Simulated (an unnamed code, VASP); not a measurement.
TiO2 in VASP and in the unnamed code

```
Ti O
1.0
    -1.83065    1.83065    5.31548
     1.83065   -1.83065    5.31548
     1.83065    1.83065   -5.31548
Ti O
2 4
Cartesian
  0.0000 0.0000 0.0000
  0.0000 1.8307 2.6577
  0.0000 0.0000 2.3448
  0.0000 1.8307 5.0026
  0.0000 1.8307 0.3129
  0.0000 0.0000 8.2861
```

Alike in both runs: task single point; functional PBE; k mesh 8 × 8 × 8; occupations gaussian, width 0.05 eV; no spin polarisation; Hubbard terms Ti d U = 4.0 eV.

```csv
,VASP,unnamed code
version,VASP 6.6.1,unnamed code
potentials or method,"VASP PAW PBE potentials, release 64 (Ti_sv, O)","scalar-relativistic, plane waves, PAW"
plane-wave cutoff (eV),520,520
valence electrons in the cell,48,48
```

The unnamed code gave:

```
gap on the k mesh at the Fermi level (eV)                     : 2.15
least direct gap on the mesh (eV)                             : 2.83
pressure (GPa)                                                : 7.8
traceless stress, the component that is largest in VASP (GPa) : -23.60
rms of the force components (eV/Å)                            : 0.975
```

**Question.** What did VASP give for the same quantities?

**Answer.** gap on the k mesh at the Fermi level (eV): 2.27; least direct gap on the mesh (eV): 2.89; pressure (GPa): 12.3; traceless stress, the component that is largest in VASP (GPa): -27.76; rms of the force components (eV/Å): 0.992.

The programs project onto different local orbitals, so the same U acts differently, and such runs can settle in different states. Atom by atom the forces differ by 0.016 eV/Å (rms over components).

How long it took:

- unnamed code: 9.5 s of wall time on 2 threads of an Arm Neoverse V1, started by `dft run input.yaml --threads 2 --pin off --max-ram 4096MiB --backend cpu --events-out ev --progress --plain --runs-dir out`.

Each run was timed once on a shared host, so it is rough. A time includes anything else that the run computed. The unnamed code was a development build.
